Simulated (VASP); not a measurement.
## TiB: single point with r2SCAN

TiB:

```
CELL_PARAMETERS angstrom
-0.45532 1.89977 1.89977
1.89977 -0.45532 1.89977
1.89977 1.89977 -0.45532
ATOMIC_POSITIONS crystal
Ti 0.75000 0.75000 0.75000
B 0.00000 0.00000 0.00000
```

This cell differs from its parent crystal: ratio of the length along [111] to the lengths across it x 0.71, volume and fractional coordinates fixed.

```json
{"Program": "VASP 6.6.1", "Task": "single point", "Functional": "r2SCAN", "Potentials or basis": "VASP PAW PBE potentials, release 64 (Ti_sv, B)", "Cutoff": "550 eV", "k mesh": "22 × 22 × 22", "Occupations": "gaussian, width 0.15 eV", "Spin": "no spin polarisation", "Dipole correction": "no", "Further INCAR settings": "ALGO = Normal; EDIFF = 1e-06; NBANDS = 14"}
```

The pressure is 145.9 GPa, the largest force is 17.086 eV/Å and the band gap on the k mesh is zero (an odd number of electrons rules out a gap without spin polarisation).

Forces in eV/Å, atoms in the order of the input:
```
Ti  -9.865 -9.865 -9.865
B    9.865  9.865  9.865
```

Stress tensor (GPa, compression positive):
```
145.94  59.19  59.19
 59.19 145.94  59.19
 59.19  59.19 145.94
```

Levels at points of the mesh, in eV from the Fermi level:
| k point | band 6 | band 7 | band 8 | band 9 | band 10 | band 11 |
| --- | --- | --- | --- | --- | --- | --- |
| (0.00, 0.00, 0.00) | -3.89 | -3.89 | -0.02 | 3.92 | 3.92 | 12.26 |
| (0.50, 0.00, 0.00) | -3.98 | -3.22 | 0.23 | 3.08 | 3.55 | 7.14 |
| (0.50, 0.50, 0.00) | -4.20 | 0.17 | 0.31 | 1.98 | 4.77 | 5.41 |
| (0.50, 0.50, 0.50) | -2.71 | -2.71 | 1.12 | 5.24 | 5.24 | 5.54 |

Run time: 17 min on 1 thread of Oxide Virtual Turin-like Processor, with other jobs on the host, peak memory 0.37 GiB.

Caveat: atoms lie so close that the PAW spheres overlap strongly, which falsifies energies and pressures; the cell stands under pressure; the PAW data sets were made with another functional, which shifts forces and pressure a little; an odd number of electrons without spin polarisation forces a metal; a magnetic or distorted state may lie lower.
